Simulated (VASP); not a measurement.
Wanted: the native input for a VASP 6.6.1 run.

* Task: single point
* Functional: PBE
* Potentials or basis: VASP PAW PBE potentials, release 64 (Sr_sv, O)
* Cutoff: 520 eV
* k mesh: 13 × 13 × 13
* Occupations: fermi-dirac, width 0.03 eV
* Spin: no spin polarisation
* Dipole correction: no
* Further INCAR settings: ALGO = Normal; EDIFF = 1e-06; NBANDS = 15

The structure of SrO (rocksalt type) lies in POSCAR:

```
SrO
1.0
    0.0000000000      2.6509668179      2.4935101550
    2.6509668179      0.0000000000      2.4935101550
    2.6509668179      2.6509668179      0.0000000000
Sr O
1 1
Direct
    0.0000000000      0.0000000000      0.0000000000
    0.5000000000      0.5000000000      0.5000000000
```

This cell differs from its parent crystal: z stretched by -4 % at fixed volume.

The input as run:

INCAR

```
SYSTEM = SrO
PREC     = Accurate       ! precision mode
ENCUT    = 520            ! plane-wave cutoff, eV
EDIFF    = 1E-6           ! SCF threshold, eV
ISMEAR   = -1             ! smearing method
SIGMA    = 0.03           ! smearing width, eV
LREAL    = .FALSE.        ! projectors in reciprocal space
LASPH    = .TRUE.         ! aspherical terms in the spheres
NELM     = 80             ! most SCF steps
ALGO     = Normal         ! electronic algorithm
ISIF     = 2              ! what is computed and relaxed
LWAVE    = .FALSE.        ! write WAVECAR
LCHARG   = .FALSE.        ! write CHGCAR
GGA      = PE             ! functional
NBANDS   = 15             ! bands
```

KPOINTS

```
regular mesh
0
G
  13 13 13
  0 0 0
```

Potentials or basis: VASP PAW PBE potentials, release 64 (Sr_sv, O).

Run with:

```bash
$ cat potpaw_PBE.64/Sr_sv/POTCAR potpaw_PBE.64/O/POTCAR > POTCAR
$ mpirun -np 1 vasp_std > vasp.out
```

It gave:

```
Pressure               : 1.3 GPa
Band gap on the k mesh : 3.01 eV (least direct gap 3.33 eV)
```

Caveat: an odd mesh through Γ misses points on the zone boundary, where band edges can lie.

It took 43 s on 1 thread of Intel(R) Xeon(R) 6975P-C (Granite Rapids), on a shared host, peak memory 0.23 GiB.
